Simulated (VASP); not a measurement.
# Ag in VASP: single point with PBE

Aim: the single point of Ag with PBE.

All numbers are computed with VASP 6.6.1; they aren't measurements. Logs are shortened: lines on timing, memory, paths and dates and some standing lists are left out, and cuts for length are marked.

## 1. The cell of the first run

The cell holds a molecule in a box, 1 atom: a = 15.000 Å, b = 15.500 Å, c = 16.000 Å, α = 90.00°, β = 90.00°, γ = 90.00°.

## 2. Single point, PBE, collinear spin

The input, INCAR:

```
SYSTEM = Ag
  PREC = Accurate
  ENCUT = 400
  EDIFF = 1E-6
  ISMEAR = 0
  SIGMA = 0.005
  LREAL = .False.
  LASPH = .True.
  NELM = 200
  ALGO = Normal
  ISIF = 2
  LWAVE = .False.
  LCHARG = .True.
  ISPIN = 2
  MAGMOM = 1
  LORBIT = 11
  LMAXMIX = 4
  GGA = PE
  LELF = .True.
  LVHAR = .True.
  ISYM = 0
  NBANDS = 16
  GGA_COMPAT = .False.
  NELMDL = -8
```

The input, KPOINTS:

```
regular mesh
0
Gamma
  1 1 1
  0 0 0
```

The input, POSCAR:

```
Ag
1.0
   15.0000000000      0.0000000000      0.0000000000
    0.0000000000     15.5000000000      0.0000000000
    0.0000000000      0.0000000000     16.0000000000
Ag
1
Direct
    0.5000000000      0.5000000000      0.5000000000
```

Potentials or basis: VASP PAW PBE potentials, release 64 (Ag).

Command:

```bash
> cat potpaw_PBE.64/Ag/POTCAR > POTCAR
> mpirun -np 1 vasp_gam > vasp.out
```

OUTCAR:

```text
SYSTEM = Ag
   PREC = Accurate
   ENCUT = 400
   EDIFF = 1E-6
   ISMEAR = 0
   LREAL = .False.
   LASPH = .True.
   NELM = 200
   ISIF = 2
   ISPIN = 2
   LORBIT = 11
   GGA = PE
   ISYM = 0
   NELMDL = -8

 ion  position               nearest neighbor table
   1  0.500  0.500  0.500-

IMPORTANT INFORMATION: All symmetrisations will be switched off!
NOSYMM: (Re-)initialisation of all symmetry stuff for point group C_1.

----------------------------------------------------------------------------------------

                                     Primitive cell

  volume of cell :    3720.0000

  direct lattice vectors                    reciprocal lattice vectors
    15.000000000  0.000000000  0.000000000     0.066666667  0.000000000  0.000000000
     0.000000000 15.500000000  0.000000000     0.000000000  0.064516129  0.000000000
     0.000000000  0.000000000 16.000000000     0.000000000  0.000000000  0.062500000

  length of vectors
    15.000000000 15.500000000 16.000000000     0.066666667  0.064516129  0.062500000

  position of ions in fractional coordinates (direct lattice)
     0.500000000  0.500000000  0.500000000

  ion indices of the primitive-cell ions
   primitive index   ion index
                 1           1

----------------------------------------------------------------------------------------

 KPOINTS: regular mesh

Automatic generation of k-mesh.
 Grid dimensions read from file:
 generate k-points for:    1    1    1

 Generating k-lattice:

  Cartesian coordinates                     Fractional coordinates (reciprocal lattice)
     0.066666667  0.000000000  0.000000000     1.000000000  0.000000000  0.000000000
     0.000000000  0.064516129  0.000000000     0.000000000  1.000000000  0.000000000
     0.000000000  0.000000000  0.062500000     0.000000000  0.000000000  1.000000000

  Length of vectors
     0.066666667  0.064516129  0.062500000

  Shift w.r.t. Gamma in fractional coordinates (k-lattice)
     0.000000000  0.000000000  0.000000000

 Subroutine IBZKPT returns following result:
 ===========================================

 Found      1 irreducible k-points:

 Following reciprocal coordinates:
            Coordinates               Weight
  0.000000  0.000000  0.000000      1.000000
   k-points           NKPTS =      1   k-points in BZ     NKDIM =      1   number of bands    NBANDS=     16
   number of dos      NEDOS =    301   number of ions     NIONS =      1
   total plane-waves  NPLWV = ******
   dimension x,y,z NGX =    98 NGY =  108 NGZ =  108
   dimension x,y,z NGXF=   196 NGYF=  216 NGZF=  216
   ions per type =               1
   NGX,Y,Z   is equivalent  to a cutoff of  10.86, 11.58, 11.22 a.u.
   NGXF,Y,Z  is equivalent  to a cutoff of  21.72, 23.17, 22.44 a.u.
 SYSTEM =  Ag
   PREC   = accura    normal or accurate (medium, high low for compatibility)
   ISTART =      0    job   : 0-new  1-cont  2-samecut
   ICHARG =      2    charge: 1-file 2-atom 10-const
   ISPIN  =      2    spin polarized calculation?
   LNONCOLLINEAR =      F non collinear calculations
   LSORBIT =      F    spin-orbit coupling
   LASPH  =      T    aspherical Exc in radial PAW
   ENCUT  =  400.0 eV  29.40 Ry    5.42 a.u.  24.46 25.28 26.09*2*pi/ulx,y,z
   NELM   =    200;   NELMIN=  2; NELMDL= -8     # of ELM steps
   EDIFF  = 0.1E-05   stopping-criterion for ELM
   LREAL  =      F    real-space projection
   EDIFFG = 0.1E-04   stopping-criterion for IOM
   NSW    =      0    number of steps for IOM
   IBRION =     -1    ionic relax: 0-MD 1-quasi-New 2-CG
   NFREE  =      0    steps in history (QN), initial steepest desc. (CG)
   ISIF   =      2    stress and relaxation
   ISYM   =      0    0-nonsym 1-usesym 2-fastsym
   POTIM  = 0.5000    time-step for ionic-motion
   TEBEG  =    0.0;   TEEND  =   0.0 temperature during run
   PSTRESS=    0.0 pullay stress
   NELECT =      11.0000    total number of electrons
   NUPDOWN=      -1.0000    fix difference up-down
   EMIN   =  10.00;   EMAX   =-10.00  energy-range for DOS
   EFERMI =   0.00;   METHOD = LEGACY
   ISMEAR =     0;   SIGMA  =   0.01  broadening in eV -4-tet -1-fermi 0-gaus
   EFERMI_NEDOS =   21; number of points for ismear=-14 and -15
   IALGO  =     38    algorithm
   IMIX   =      4    mixing-type and parameters
     AMIX     =   0.40;   BMIX     =  1.00
     AMIX_MAG =   1.60;   BMIX_MAG =  1.00
  volume/ion in A,a.u.               =    3720.00     25103.80
  Fermi-wavevector in a.u.,A,eV,Ry     =   0.234977  0.444042  0.751233  0.055214
  Thomas-Fermi vector in A             =   1.033633
   LORBIT       =     11    0 simple, 1 ext, 2 COOP (PROOUT), +10 PAW based schemes
   GGA     = PE    functional components
   LHFCALC =     F    Hartree Fock is set to
   AEXX    =    0.0000 exact exchange contribution
   IVDW    =     0    specifies the selected vdW correction
   LEPSILON=     F    determine dielectric tensor
   LRPA    =     F    only Hartree local field effects (RPA)
 spin polarized calculation
 Gauss-broadening in eV      SIGMA  =   0.01
  energy-cutoff  :      400.00
  volume of cell :     3720.00
 maximum number of plane-waves:     33758
 NGX is ok and might be reduce to    98

 number of electron      10.9999997 magnetization       1.0000000

 Free energy of the ion-electron system (eV)
  ---------------------------------------------------
  ext. energy  EPLUGINS =         0.00000000
  ---------------------------------------------------
  free energy    TOTEN  =        -0.19825798 eV

  energy without entropy =       -0.19825798  energy(sigma->0) =       -0.19825798

 E-fermi :  -4.6381     XC(G=0):  -0.2568

 val. band max:       -4.6711006669   @ k =   0.0000   0.0000   0.0000
 cond. band min:      -3.8973292990   @ k =   0.0000   0.0000   0.0000
 fundamental gap:      0.7737713679
 Fermi energy:        -4.6380529762

 spin component 1

 k-point     1 :       0.0000    0.0000    0.0000
  band No.  band energies     occupation
      1      -7.4411      1.00000
      2      -7.4411      1.00000
      3      -7.4411      1.00000
      4      -7.4411      1.00000
      5      -7.4411      1.00000
      6      -4.6711      1.00000
[... 8 lines left out ...]
     15       0.6693      0.00000
     16       0.7118      0.00000
 Fermi energy:        -4.6380529762

 spin component 2

 k-point     1 :       0.0000    0.0000    0.0000
  band No.  band energies     occupation
      1      -7.2349      1.00000
      2      -7.2348      1.00000
      3      -7.2348      1.00000
      4      -7.2348      1.00000
      5      -7.2348      1.00000
      6      -3.8973      0.00000
[... 8 lines left out ...]
     15       0.7861      0.00000
     16       0.8133      0.00000

------------------------ aborting loop because EDIFF is reached ----------------------------------------

  FORCE on cell =-STRESS in cart. coord.  units (eV):
  Direction    XX          YY          ZZ          XY          YZ          ZX
  --------------------------------------------------------------------------------------
  -------------------------------------------------------------------------------------
  Total       -0.0546187     -0.0546508     -0.0562381      0.0000000      0.0000000      0.0000000
  in kB       -0.0235239     -0.0235377     -0.0242214      0.0000000      0.0000000      0.0000000
  external PRESSURE =      -0.0237610 kB  Pullay stress =       0.0000000 kB

 VOLUME and BASIS-vectors are now :
 -----------------------------------------------------------------------------
  energy-cutoff  :      400.00
  volume of cell :     3720.00
      direct lattice vectors                 reciprocal lattice vectors
    15.000000000  0.000000000  0.000000000     0.066666667  0.000000000  0.000000000
     0.000000000 15.500000000  0.000000000     0.000000000  0.064516129  0.000000000
     0.000000000  0.000000000 16.000000000     0.000000000  0.000000000  0.062500000

 POSITION                                       TOTAL-FORCE (eV/Angst)
 -----------------------------------------------------------------------------------
      7.50000      7.75000      8.00000         0.000000      0.000000      0.000000
 -----------------------------------------------------------------------------------
    total drift:                                0.000000      0.000000      0.000000

  FREE ENERGIE OF THE ION-ELECTRON SYSTEM (eV)
  ---------------------------------------------------
  free  energy   TOTEN  =        -0.1982579756 eV

  energy  without entropy=       -0.1982579756  energy(sigma->0) =       -0.19825798

 total charge

# of ion       s       p       d       tot
------------------------------------------
    1        0.367   0.000   9.339   9.706

 magnetization (x)

# of ion       s       p       d       tot
------------------------------------------
    1        0.367   0.000  -0.023   0.344
```

Wall time 8.3 min (1 thread of Intel Xeon (Emerald Rapids), shared host); peak memory 2.4 GiB.

Results:

* Free energy: -0.1983 eV
* Gap between the frontier levels: 0.77 eV
* Net moment: 1.00 μB per cell
* Site moments: Ag +0.34 μB
* Valence electrons inside the program's atomic spheres: Ag 9.71
